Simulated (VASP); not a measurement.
# SiF5 (P6/mmm) in VASP: a series of runs

Runs on SiF5. Level: PBE. Tasks: single point, relaxation of cell and atoms.

Program: VASP 6.6.1. These are calculated values, not measurements. Logs are shortened: lines on timing, memory, paths and dates and some standing lists are left out, and cuts for length are marked.

### 1 The cell of the first run

The structure is hexagonal, space group P6/mmm (No. 191). Conventional cell: a = 4.160 Å, b = 4.160 Å, c = 5.469 Å, α = 90.00°, β = 90.00°, γ = 120.00°. Si (site symmetry 6/mmm) has 6 F at 2.08 Å within 2.8 Å. Within 2.8 Å of F (site symmetry mmm) lie 4 F at 2.08 Å and 2 Si at 2.08 Å. F (site symmetry -6m2) has 9 F at 2.40 to 2.99 Å within 3.2 Å.

The cell was generated, and may not be a known phase.

### 2 Single point, PBE

The input, INCAR:

```
  ALGO = Normal
  EDIFF = 1E-6
  ENCUT = 600
  GGA = PE
  GGA_COMPAT = False
  ISIF = 2
  ISMEAR = 0
  LASPH = True
  LCHARG = True
  LELF = True
  LREAL = False
  LVHAR = True
  LWAVE = False
  NBANDS = 28
  NELM = 120
  PREC = Accurate
  SIGMA = 0.2
```

The input, KPOINTS:

```
k-points
0
Gamma
  4 4 3
```

The input, POSCAR:

```
SiF5
1.0
    4.1597591531      0.0000000000      0.0000000000
   -2.0798795765      3.6024571002      0.0000000000
    0.0000000000      0.0000000000      5.4686103402
Si F
1 5
Direct
    0.0000000000      0.0000000000      0.0000000000
    0.5000000000      0.0000000000      0.0000000000
    0.0000000000      0.5000000000      0.0000000000
    0.5000000000      0.5000000000      0.0000000000
    0.3333333333      0.6666666667      0.5000000000
    0.6666666667      0.3333333333      0.5000000000
```

Potentials or basis: VASP PAW PBE potentials, release 64 (Si, F).

Started as:

```sh
> cat potpaw_PBE.64/Si/POTCAR potpaw_PBE.64/F/POTCAR > POTCAR
> mpirun -np 1 vasp_std > vasp.out
```

OUTCAR:

```text
EDIFF = 1E-6
   ENCUT = 600
   GGA = PE
   ISIF = 2
   ISMEAR = 0
   LASPH = True
   LREAL = False
   NELM = 120
   PREC = Accurate

 ion  position               nearest neighbor table
   1  0.000  0.000  0.000-   3 2.08   3 2.08   2 2.08   2 2.08   4 2.08   4 2.08
   2  0.500  0.000  0.000-   1 2.08   1 2.08
   3  0.000  0.500  0.000-   1 2.08   1 2.08
   4  0.500  0.500  0.000-   1 2.08   1 2.08
   5  0.333  0.667  0.500-
   6  0.667  0.333  0.500-

  LATTYP: Found a hexagonal cell.
 ALAT       =     4.1597591531
 C/A-ratio  =     1.3146459059

  Lattice vectors:

 A1 = (   4.1597591531,   0.0000000000,   0.0000000000)
 A2 = (  -2.0798795765,   3.6024571002,   0.0000000000)
 A3 = (   0.0000000000,   0.0000000000,   5.4686103402)

Analysis of symmetry for initial positions (statically):
=====================================================================
 Subroutine PRICEL returns:
 Original cell was already a primitive cell.

 Routine SETGRP: Setting up the symmetry group for a
 hexagonal supercell.

 Subroutine GETGRP returns: Found 24 space group operations
 (whereof 24 operations were pure point group operations)
 out of a pool of 24 trial point group operations.

The static configuration has the point symmetry D_6h.

Analysis of symmetry for dynamics (positions and initial velocities):
=====================================================================
 Subroutine PRICEL returns:
 Original cell was already a primitive cell.

 Routine SETGRP: Setting up the symmetry group for a
 hexagonal supercell.

 Subroutine GETGRP returns: Found 24 space group operations
 (whereof 24 operations were pure point group operations)
 out of a pool of 24 trial point group operations.

The dynamic configuration has the point symmetry D_6h.

 Subroutine INISYM returns: Found 24 space group operations
 (whereof 24 operations are pure point group operations),
 and found     1 'primitive' translations

----------------------------------------------------------------------------------------

                                     Primitive cell

  volume of cell :      81.9491

  direct lattice vectors                    reciprocal lattice vectors
     4.159759153  0.000000000  0.000000000     0.240398533  0.138794158  0.000000000
    -2.079879577  3.602457100  0.000000000     0.000000000  0.277588316  0.000000000
     0.000000000  0.000000000  5.468610340     0.000000000  0.000000000  0.182861813

  length of vectors
     4.159759153  4.159759153  5.468610340     0.277588316  0.277588316  0.182861813

  position of ions in fractional coordinates (direct lattice)
     0.000000000  0.000000000  0.000000000
     0.500000000  0.000000000  0.000000000
     0.000000000  0.500000000  0.000000000
     0.500000000  0.500000000  0.000000000
     0.333333333  0.666666667  0.500000000
     0.666666667  0.333333333  0.500000000

  ion indices of the primitive-cell ions
   primitive index   ion index
                 1           1
                 2           2
                 3           3
                 4           4
                 5           5
                 6           6

----------------------------------------------------------------------------------------

 KPOINTS: k-points

Automatic generation of k-mesh.
 Grid dimensions read from file:
 generate k-points for:    4    4    3

 Generating k-lattice:

  Cartesian coordinates                     Fractional coordinates (reciprocal lattice)
     0.060099633  0.034698540  0.000000000     0.250000000  0.000000000  0.000000000
     0.000000000  0.069397079  0.000000000     0.000000000  0.250000000  0.000000000
     0.000000000  0.000000000  0.060953938     0.000000000  0.000000000  0.333333333

  Length of vectors
     0.069397079  0.069397079  0.060953938

  Shift w.r.t. Gamma in fractional coordinates (k-lattice)
     0.000000000  0.000000000  0.000000000

 Subroutine IBZKPT returns following result:
 ===========================================

 Found      8 irreducible k-points:

 Following reciprocal coordinates:
            Coordinates               Weight
  0.000000  0.000000  0.000000      1.000000
  0.250000 -0.000000  0.000000      6.000000
  0.500000 -0.000000  0.000000      3.000000
  0.250000  0.250000  0.000000      6.000000
  0.000000  0.000000  0.333333      2.000000
  0.250000 -0.000000  0.333333     12.000000
  0.500000 -0.000000  0.333333      6.000000
  0.250000  0.250000  0.333333     12.000000
   k-points           NKPTS =      8   k-points in BZ     NKDIM =      8   number of bands    NBANDS=     28
   number of dos      NEDOS =    301   number of ions     NIONS =      6
   total plane-waves  NPLWV =  62208
   dimension x,y,z NGX =    36 NGY =   36 NGZ =   48
   dimension x,y,z NGXF=    72 NGYF=   72 NGZF=   96
   ions per type =               1   5
   NGX,Y,Z   is equivalent  to a cutoff of  14.39, 14.39, 14.59 a.u.
   NGXF,Y,Z  is equivalent  to a cutoff of  28.78, 28.78, 29.18 a.u.
 SYSTEM =  unknown system
   PREC   = accura    normal or accurate (medium, high low for compatibility)
   ISTART =      0    job   : 0-new  1-cont  2-samecut
   ICHARG =      2    charge: 1-file 2-atom 10-const
   ISPIN  =      1    spin polarized calculation?
   LNONCOLLINEAR =      F non collinear calculations
   LSORBIT =      F    spin-orbit coupling
   LASPH  =      T    aspherical Exc in radial PAW
   ENCUT  =  600.0 eV  44.10 Ry    6.64 a.u.   8.31  8.31 10.92*2*pi/ulx,y,z
   NELM   =    120;   NELMIN=  2; NELMDL= -5     # of ELM steps
   EDIFF  = 0.1E-05   stopping-criterion for ELM
   LREAL  =      F    real-space projection
   EDIFFG = 0.1E-04   stopping-criterion for IOM
   NSW    =      0    number of steps for IOM
   IBRION =     -1    ionic relax: 0-MD 1-quasi-New 2-CG
   NFREE  =      0    steps in history (QN), initial steepest desc. (CG)
   ISIF   =      2    stress and relaxation
   ISYM   =      2    0-nonsym 1-usesym 2-fastsym
   POTIM  = 0.5000    time-step for ionic-motion
   TEBEG  =    0.0;   TEEND  =   0.0 temperature during run
   PSTRESS=    0.0 pullay stress
   NELECT =      39.0000    total number of electrons
   NUPDOWN=      -1.0000    fix difference up-down
   EMIN   =  10.00;   EMAX   =-10.00  energy-range for DOS
   EFERMI =   0.00;   METHOD = LEGACY
   ISMEAR =     0;   SIGMA  =   0.20  broadening in eV -4-tet -1-fermi 0-gaus
   EFERMI_NEDOS =   21; number of points for ismear=-14 and -15
   IALGO  =     38    algorithm
   IMIX   =      4    mixing-type and parameters
     AMIX     =   0.40;   BMIX     =  1.00
     AMIX_MAG =   1.60;   BMIX_MAG =  1.00
  volume/ion in A,a.u.               =      13.66        92.17
  Fermi-wavevector in a.u.,A,eV,Ry     =   1.278150  2.415353 22.227383  1.633667
  Thomas-Fermi vector in A             =   2.410709
   LORBIT       =      0    0 simple, 1 ext, 2 COOP (PROOUT), +10 PAW based schemes
   GGA     = PE    functional components
   LHFCALC =     F    Hartree Fock is set to
   AEXX    =    0.0000 exact exchange contribution
   IVDW    =     0    specifies the selected vdW correction
   LEPSILON=     F    determine dielectric tensor
   LRPA    =     F    only Hartree local field effects (RPA)
 non-spin polarized calculation
 Gauss-broadening in eV      SIGMA  =   0.20
  energy-cutoff  :      600.00
  volume of cell :       81.95
 maximum number of plane-waves:      2752
 NGX is ok and might be reduce to    36

 number of electron      39.0000014 magnetization

 Free energy of the ion-electron system (eV)
  ---------------------------------------------------
  ext. energy  EPLUGINS =         0.00000000
  ---------------------------------------------------
  free energy    TOTEN  =       -16.95517293 eV

  energy without entropy =      -16.81129625  energy(sigma->0) =      -16.88323459

 E-fermi :  -1.2218     XC(G=0):  -8.8210

 val. band max:       -1.2245525800   @ k =   0.2500  -0.0000   0.0000
 cond. band min:      -1.1432175078   @ k =   0.0000   0.0000   0.3333
 fundamental gap:      0.0813350721
 Fermi energy:        -1.2218117889

 k-point     1 :       0.0000    0.0000    0.0000
  band No.  band energies     occupation
      1     -25.1178      2.00000
      2     -22.4707      2.00000
      3     -22.4707      2.00000
      4     -21.3208      2.00000
      5     -20.3829      2.00000
      6      -8.5987      2.00000
[... 20 lines left out ...]
     27      10.6701      0.00000
     28      14.2742      0.00000

 k-point     2 :       0.2500   -0.0000    0.0000
  band No.  band energies     occupation
      1     -24.8214      2.00000
      2     -22.8898      2.00000
      3     -22.5045      2.00000
      4     -21.2063      2.00000
      5     -20.5080      2.00000
      6      -9.4172      2.00000
[... 20 lines left out ...]
     27      11.1632      0.00000
     28      13.3059      0.00000

 k-point     3 :       0.5000   -0.0000    0.0000
  band No.  band energies     occupation
      1     -24.2890      2.00000
      2     -23.5404      2.00000
      3     -22.5378      2.00000
      4     -21.0179      2.00000
      5     -20.7072      2.00000
      6      -9.9651      2.00000
[... 20 lines left out ...]
     27      11.5409      0.00000
     28      11.6321      0.00000

 k-point     4 :       0.2500    0.2500    0.0000
  band No.  band energies     occupation
      1     -24.3165      2.00000
      2     -23.4719      2.00000
      3     -22.5833      2.00000
      4     -21.0183      2.00000
      5     -20.7066      2.00000
      6      -9.8388      2.00000
[... 20 lines left out ...]
     27      11.4520      0.00000
     28      12.3448      0.00000

 k-point     5 :       0.0000    0.0000    0.3333
  band No.  band energies     occupation
      1     -25.1155      2.00000
      2     -22.4707      2.00000
      3     -22.4707      2.00000
      4     -21.3272      2.00000
      5     -20.3827      2.00000
      6      -8.5976      2.00000
[... 20 lines left out ...]
     27      10.5446      0.00000
     28      12.0201      0.00000

 k-point     6 :       0.2500   -0.0000    0.3333
  band No.  band energies     occupation
      1     -24.8192      2.00000
      2     -22.8891      2.00000
      3     -22.5044      2.00000
      4     -21.2120      2.00000
      5     -20.5091      2.00000
      6      -9.4137      2.00000
[... 20 lines left out ...]
     27      10.8532      0.00000
     28      12.7927      0.00000

 k-point     7 :       0.5000   -0.0000    0.3333
  band No.  band energies     occupation
      1     -24.2871      2.00000
      2     -23.5391      2.00000
      3     -22.5377      2.00000
      4     -21.0225      2.00000
      5     -20.7098      2.00000
      6      -9.9601      2.00000
[... 20 lines left out ...]
     27      11.1142      0.00000
     28      13.2313      0.00000

 k-point     8 :       0.2500    0.2500    0.3333
  band No.  band energies     occupation
      1     -24.3145      2.00000
      2     -23.4705      2.00000
      3     -22.5832      2.00000
      4     -21.0230      2.00000
      5     -20.7093      2.00000
      6      -9.8333      2.00000
[... 20 lines left out ...]
     27      11.0287      0.00000
     28      13.2810      0.00000

------------------------ aborting loop because EDIFF is reached ----------------------------------------

  FORCE on cell =-STRESS in cart. coord.  units (eV):
  Direction    XX          YY          ZZ          XY          YZ          ZX
  --------------------------------------------------------------------------------------
  -------------------------------------------------------------------------------------
  Total       -0.3864195     -0.3864195      0.0400401     -0.0000000      0.0000000      0.0000000
  in kB       -7.5548463     -7.5548463      0.7828191     -0.0000000      0.0000000      0.0000000
  external PRESSURE =      -4.7756245 kB  Pullay stress =       0.0000000 kB

 VOLUME and BASIS-vectors are now :
 -----------------------------------------------------------------------------
  energy-cutoff  :      600.00
  volume of cell :       81.95
      direct lattice vectors                 reciprocal lattice vectors
     4.159759153  0.000000000  0.000000000     0.240398533  0.138794158  0.000000000
    -2.079879577  3.602457100  0.000000000     0.000000000  0.277588316  0.000000000
     0.000000000  0.000000000  5.468610340     0.000000000  0.000000000  0.182861813

 POSITION                                       TOTAL-FORCE (eV/Angst)
 -----------------------------------------------------------------------------------
      0.00000      0.00000      0.00000        -0.000000      0.000000      0.000000
      2.07988      0.00000      0.00000         0.000000      0.000000      0.000000
     -1.03994      1.80123      0.00000         0.000000      0.000000      0.000000
      1.03994      1.80123      0.00000        -0.000000      0.000000      0.000000
     -0.00000      2.40164      2.73431        -0.000000     -0.000000     -0.000000
      2.07988      1.20082      2.73431        -0.000000      0.000000      0.000000
 -----------------------------------------------------------------------------------
    total drift:                                0.000000      0.000000     -0.000000

  FREE ENERGIE OF THE ION-ELECTRON SYSTEM (eV)
  ---------------------------------------------------
  free  energy   TOTEN  =       -16.9551729292 eV

  energy  without entropy=      -16.8112962498  energy(sigma->0) =      -16.88323459
```

It took 52 s on 1 thread of Intel Xeon 8481C, shared host; peak memory 0.23 GiB.

Results:

```
Free energy            : -16.9552 eV
Pressure               : -0.5 GPa
Band gap on the k mesh : zero (an odd number of electrons rules out a gap without spin polarisation)
```

Caveat: the k points lie up to 0.44 Å⁻¹ apart, too coarse for converged energies and pressures of a metal; an odd number of electrons without spin polarisation forces a metal; a magnetic or distorted state may lie lower.

(Continued in part 2 of 2.)

The gap in the log of VASP goes by the Fermi energy; the results here count the filled bands.